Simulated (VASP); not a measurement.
# As2Se (I-42d) in VASP: single point with PBE

Aim: the single point of As2Se with PBE.

Everything below comes from runs of VASP 6.6.1. Logs are shortened: lines on timing, memory, paths and dates and some standing lists are left out, and cuts for length are marked.

**1. The cell of the first run**

It takes space group I-42d (No. 122, tetragonal). The conventional cell has a = 5.259 Å, b = 5.259 Å, c = 9.385 Å, α = 90.00°, β = 90.00°, γ = 90.00°. As (site symmetry 2) has 2 Se at 2.67 Å and 6 As at 2.91 to 3.12 Å within 3.5 Å. Se (site symmetry -4) has 12 As at 2.67 to 3.81 Å and 4 Se at 3.52 Å within 3.9 Å.

The cell was generated, and may not be a known phase.

**2. Single point, PBE**

The input, INCAR:

```
SYSTEM = As2Se
PREC = Accurate
ENCUT = 500
EDIFF = 1E-6
ISMEAR = 0
SIGMA = 0.2
LREAL = .FALSE.
LASPH = .TRUE.
NELM = 120
ALGO = Normal
ISIF = 2
LWAVE = .FALSE.
LCHARG = .FALSE.
GGA = PE
NBANDS = 25
GGA_COMPAT = .FALSE.
```

The input, KPOINTS:

```
regular mesh
0
G
  4 4 4
  0 0 0
```

The input, POSCAR:

```
As2Se
1.0
   -2.6295144242      2.6295144242      4.6926378369
    2.6295144242     -2.6295144242      4.6926378369
    2.6295144242      2.6295144242     -4.6926378369
As Se
4 2
Direct
    0.4928108474      0.6250000000      0.3678108474
    0.3750000000      0.7428108474     -0.1321891526
    0.2571891526      0.1250000000      0.6321891526
    0.8750000000      0.5071891526      1.1321891526
    0.0000000000      0.0000000000      0.0000000000
    0.7500000000      0.2500000000      0.5000000000
```

Potentials or basis: VASP PAW PBE potentials, release 64 (As, Se).

On the command line:

```bash
cat potpaw_PBE.64/As/POTCAR potpaw_PBE.64/Se/POTCAR > POTCAR
mpirun -np 1 vasp_std > vasp.out
```

OUTCAR:

```text
SYSTEM = As2Se
   PREC = Accurate
   ENCUT = 500
   EDIFF = 1E-6
   ISMEAR = 0
   LREAL = .FALSE.
   LASPH = .TRUE.
   NELM = 120
   ISIF = 2
   GGA = PE

 ion  position               nearest neighbor table
   1  0.493  0.625  0.368-   5 2.67   6 2.67   3 2.91   3 2.91
   2  0.375  0.743  0.868-   6 2.67   5 2.67   4 2.91   4 2.91
   3  0.257  0.125  0.632-   5 2.67   6 2.67   1 2.91   1 2.91
   4  0.875  0.507  0.132-   6 2.67   5 2.67   2 2.91   2 2.91
   5  0.000  0.000  0.000-   4 2.67   3 2.67   2 2.67   1 2.67
   6  0.750  0.250  0.500-   3 2.67   4 2.67   1 2.67   2 2.67

  LATTYP: Found a body centered tetragonal cell.
 ALAT       =     5.2590288484
 C/A-ratio  =     1.7846024322

  Lattice vectors:

 A1 = (  -2.6295144242,   2.6295144242,   4.6926378369)
 A2 = (   2.6295144242,  -2.6295144242,   4.6926378369)
 A3 = (   2.6295144242,   2.6295144242,  -4.6926378369)

Analysis of symmetry for initial positions (statically):
=====================================================================
 Subroutine PRICEL returns:
 Original cell was already a primitive cell.

 Routine SETGRP: Setting up the symmetry group for a
 body centered tetragonal supercell.

 Subroutine GETGRP returns: Found  8 space group operations
 (whereof  4 operations were pure point group operations)
 out of a pool of 16 trial point group operations.

The static configuration has the point symmetry S_4 .
 The point group associated with its full space group is D_2d.

Analysis of symmetry for dynamics (positions and initial velocities):
=====================================================================
 Subroutine PRICEL returns:
 Original cell was already a primitive cell.

 Routine SETGRP: Setting up the symmetry group for a
 body centered tetragonal supercell.

 Subroutine GETGRP returns: Found  8 space group operations
 (whereof  4 operations were pure point group operations)
 out of a pool of 16 trial point group operations.

The dynamic configuration has the point symmetry S_4 .
 The point group associated with its full space group is D_2d.

 Subroutine INISYM returns: Found  8 space group operations
 (whereof  4 operations are pure point group operations),
 and found     1 'primitive' translations

----------------------------------------------------------------------------------------

                                     Primitive cell

  volume of cell :     129.7861

  direct lattice vectors                    reciprocal lattice vectors
    -2.629514424  2.629514424  4.692637837     0.000000000  0.190149176  0.106549880
     2.629514424 -2.629514424  4.692637837     0.190149176  0.000000000  0.106549880
     2.629514424  2.629514424 -4.692637837     0.190149176  0.190149176  0.000000000

  length of vectors
     5.987448712  5.987448712  5.987448712     0.217966938  0.217966938  0.268911543

  position of ions in fractional coordinates (direct lattice)
     0.492810847  0.625000000  0.367810847
     0.375000000  0.742810847  0.867810847
     0.257189153  0.125000000  0.632189153
     0.875000000  0.507189153  0.132189153
     0.000000000  0.000000000  0.000000000
     0.750000000  0.250000000  0.500000000

  ion indices of the primitive-cell ions
   primitive index   ion index
                 1           1
                 2           2
                 3           3
                 4           4
                 5           5
                 6           6

----------------------------------------------------------------------------------------

 KPOINTS: regular mesh

Automatic generation of k-mesh.
 Grid dimensions read from file:
 generate k-points for:    4    4    4

 Generating k-lattice:

  Cartesian coordinates                     Fractional coordinates (reciprocal lattice)
     0.000000000  0.047537294  0.026637470     0.250000000 -0.000000000  0.000000000
     0.047537294  0.000000000  0.026637470    -0.000000000  0.250000000  0.000000000
     0.047537294  0.047537294  0.000000000     0.000000000  0.000000000  0.250000000

  Length of vectors
     0.054491734  0.054491734  0.067227886

  Shift w.r.t. Gamma in fractional coordinates (k-lattice)
     0.000000000  0.000000000  0.000000000

 Subroutine IBZKPT returns following result:
 ===========================================

 Found     13 irreducible k-points:

 Following reciprocal coordinates:
            Coordinates               Weight
  0.000000  0.000000  0.000000      1.000000
  0.250000 -0.000000  0.000000      8.000000
  0.500000 -0.000000  0.000000      4.000000
  0.250000  0.250000  0.000000      8.000000
  0.500000  0.250000  0.000000     16.000000
 -0.250000  0.250000  0.000000      4.000000
  0.500000  0.500000  0.000000      2.000000
  0.250000  0.250000  0.250000      2.000000
 -0.250000  0.250000  0.250000      4.000000
  0.500000  0.500000  0.250000      4.000000
 -0.250000  0.500000  0.250000      8.000000
 -0.250000 -0.250000  0.250000      2.000000
  0.500000  0.500000  0.500000      1.000000
   k-points           NKPTS =     13   k-points in BZ     NKDIM =     13   number of bands    NBANDS=     25
   number of dos      NEDOS =    301   number of ions     NIONS =      6
   total plane-waves  NPLWV = 110592
   dimension x,y,z NGX =    48 NGY =   48 NGZ =   48
   dimension x,y,z NGXF=    96 NGYF=   96 NGZF=   96
   ions per type =               4   2
   NGX,Y,Z   is equivalent  to a cutoff of  13.33, 13.33, 13.33 a.u.
   NGXF,Y,Z  is equivalent  to a cutoff of  26.66, 26.66, 26.66 a.u.
 SYSTEM =  As2Se
   PREC   = accura    normal or accurate (medium, high low for compatibility)
   ISTART =      0    job   : 0-new  1-cont  2-samecut
   ICHARG =      2    charge: 1-file 2-atom 10-const
   ISPIN  =      1    spin polarized calculation?
   LNONCOLLINEAR =      F non collinear calculations
   LSORBIT =      F    spin-orbit coupling
   LASPH  =      T    aspherical Exc in radial PAW
   ENCUT  =  500.0 eV  36.75 Ry    6.06 a.u.  10.92 10.92 10.92*2*pi/ulx,y,z
   NELM   =    120;   NELMIN=  2; NELMDL= -5     # of ELM steps
   EDIFF  = 0.1E-05   stopping-criterion for ELM
   LREAL  =      F    real-space projection
   EDIFFG = 0.1E-04   stopping-criterion for IOM
   NSW    =      0    number of steps for IOM
   IBRION =     -1    ionic relax: 0-MD 1-quasi-New 2-CG
   NFREE  =      0    steps in history (QN), initial steepest desc. (CG)
   ISIF   =      2    stress and relaxation
   ISYM   =      2    0-nonsym 1-usesym 2-fastsym
   POTIM  = 0.5000    time-step for ionic-motion
   TEBEG  =    0.0;   TEEND  =   0.0 temperature during run
   PSTRESS=    0.0 pullay stress
   NELECT =      32.0000    total number of electrons
   NUPDOWN=      -1.0000    fix difference up-down
   EMIN   =  10.00;   EMAX   =-10.00  energy-range for DOS
   EFERMI =   0.00;   METHOD = LEGACY
   ISMEAR =     0;   SIGMA  =   0.20  broadening in eV -4-tet -1-fermi 0-gaus
   EFERMI_NEDOS =   21; number of points for ismear=-14 and -15
   IALGO  =     38    algorithm
   IMIX   =      4    mixing-type and parameters
     AMIX     =   0.40;   BMIX     =  1.00
     AMIX_MAG =   1.60;   BMIX_MAG =  1.00
  volume/ion in A,a.u.               =      21.63       145.97
  Fermi-wavevector in a.u.,A,eV,Ry     =   1.026555  1.939907 14.338018  1.053815
  Thomas-Fermi vector in A             =   2.160454
   LORBIT       =      0    0 simple, 1 ext, 2 COOP (PROOUT), +10 PAW based schemes
   GGA     = PE    functional components
   LHFCALC =     F    Hartree Fock is set to
   AEXX    =    0.0000 exact exchange contribution
   IVDW    =     0    specifies the selected vdW correction
   LEPSILON=     F    determine dielectric tensor
   LRPA    =     F    only Hartree local field effects (RPA)
 non-spin polarized calculation
 Gauss-broadening in eV      SIGMA  =   0.20
  energy-cutoff  :      500.00
  volume of cell :      129.79
 maximum number of plane-waves:      3321
 NGX is ok and might be reduce to    48
   NGX = 21   NGY = 21   NGZ = 21

 number of electron      32.0000000 magnetization

 Free energy of the ion-electron system (eV)
  ---------------------------------------------------
  ext. energy  EPLUGINS =         0.00000000
  ---------------------------------------------------
  free energy    TOTEN  =       -23.85505472 eV

  energy without entropy =      -23.80273630  energy(sigma->0) =      -23.82889551

 E-fermi :   5.1899     XC(G=0): -10.1170

 val. band max:        5.1370676797   @ k =   0.5000   0.2500   0.0000
 cond. band min:       5.2191401756   @ k =  -0.2500   0.2500   0.2500
 fundamental gap:      0.0820724958
 Fermi energy:         5.1898819282

 k-point     1 :       0.0000    0.0000    0.0000
  band No.  band energies     occupation
      1     -10.1983      2.00000
      2      -7.8173      2.00000
      3      -5.7891      2.00000
      4      -5.0638      2.00000
      5      -4.7425      2.00000
      6      -4.7425      2.00000
[... 17 lines left out ...]
     24       9.6150      0.00000
     25      12.4491      0.00000

 k-point     2 :       0.2500   -0.0000    0.0000
  band No.  band energies     occupation
      1      -9.8880      2.00000
      2      -8.0844      2.00000
      3      -6.5155      2.00000
      4      -5.2658      2.00000
      5      -4.8149      2.00000
      6      -4.1176      2.00000
[... 17 lines left out ...]
     24       9.5331      0.00000
     25      11.6580      0.00000

 k-point     3 :       0.5000   -0.0000    0.0000
  band No.  band energies     occupation
      1      -9.3233      2.00000
      2      -8.5878      2.00000
      3      -7.1120      2.00000
      4      -5.4467      2.00000
      5      -4.7640      2.00000
      6      -3.6718      2.00000
[... 244 lines left out ...]
 k-point    12 :      -0.2500   -0.2500    0.2500
  band No.  band energies     occupation
      1      -9.9070      2.00000
      2      -8.2191      2.00000
      3      -5.8622      2.00000
      4      -5.4688      2.00000
      5      -4.8637      2.00000
      6      -4.8637      2.00000
[... 17 lines left out ...]
     24       9.8082      0.00000
     25      10.2078      0.00000

 k-point    13 :       0.5000    0.5000    0.5000
  band No.  band energies     occupation
      1      -9.1251      2.00000
      2      -9.1251      2.00000
      3      -5.8517      2.00000
      4      -5.8517      2.00000
      5      -4.9737      2.00000
      6      -4.9737      2.00000
[... 17 lines left out ...]
     24      10.3492      0.00000
     25      10.4405      0.00000

------------------------ aborting loop because EDIFF is reached ----------------------------------------

  FORCE on cell =-STRESS in cart. coord.  units (eV):
  Direction    XX          YY          ZZ          XY          YZ          ZX
  --------------------------------------------------------------------------------------
  -------------------------------------------------------------------------------------
  Total       -0.4210986     -0.4210986      0.0139399      0.0000000      0.0000000      0.0000000
  in kB       -5.1983591     -5.1983591      0.1720851      0.0000000      0.0000000      0.0000000
  external PRESSURE =      -3.4082110 kB  Pullay stress =       0.0000000 kB

 VOLUME and BASIS-vectors are now :
 -----------------------------------------------------------------------------
  energy-cutoff  :      500.00
  volume of cell :      129.79
      direct lattice vectors                 reciprocal lattice vectors
    -2.629514424  2.629514424  4.692637837     0.000000000  0.190149176  0.106549880
     2.629514424 -2.629514424  4.692637837     0.190149176  0.000000000  0.106549880
     2.629514424  2.629514424 -4.692637837     0.190149176  0.190149176  0.000000000

 POSITION                                       TOTAL-FORCE (eV/Angst)
 -----------------------------------------------------------------------------------
      1.31476      0.61957      3.51948         0.000000     -0.064414     -0.000000
      3.24909      1.31476      1.17316        -0.064414     -0.000000     -0.000000
      1.31476      2.00994     -1.17316         0.000000      0.064414     -0.000000
     -0.61957      1.31476      5.86580         0.064414     -0.000000     -0.000000
      0.00000      0.00000      0.00000         0.000000     -0.000000     -0.000000
      0.00000      2.62951      2.34632         0.000000     -0.000000      0.000000
 -----------------------------------------------------------------------------------
    total drift:                               -0.000000     -0.000000     -0.000001

  FREE ENERGIE OF THE ION-ELECTRON SYSTEM (eV)
  ---------------------------------------------------
  free  energy   TOTEN  =       -23.8550547175 eV

  energy  without entropy=      -23.8027362996  energy(sigma->0) =      -23.82889551
```

It took 63 s on 1 thread of Intel Xeon 8481C, shared host; peak memory 0.31 GiB.

Results:

| Item | Value |
| --- | --- |
| Free energy | -23.8551 eV |
| Pressure | -0.3 GPa |
| Largest force | 0.064 eV/Å |
| Band gap on the k mesh | zero (bands 16 and 17 overlap by 0.72 eV) |

Forces on the atoms (eV/Å):
```
As   0.000 -0.064  0.000
As  -0.064  0.000  0.000
As   0.000  0.064  0.000
As   0.064  0.000  0.000
Se   0.000  0.000  0.000
Se   0.000  0.000  0.000
```

Stress tensor (GPa, compression positive):
```
-0.52  0.00  0.00
 0.00 -0.52  0.00
 0.00  0.00  0.02
```

The gap in the log of VASP goes by the Fermi energy; the results here count the filled bands.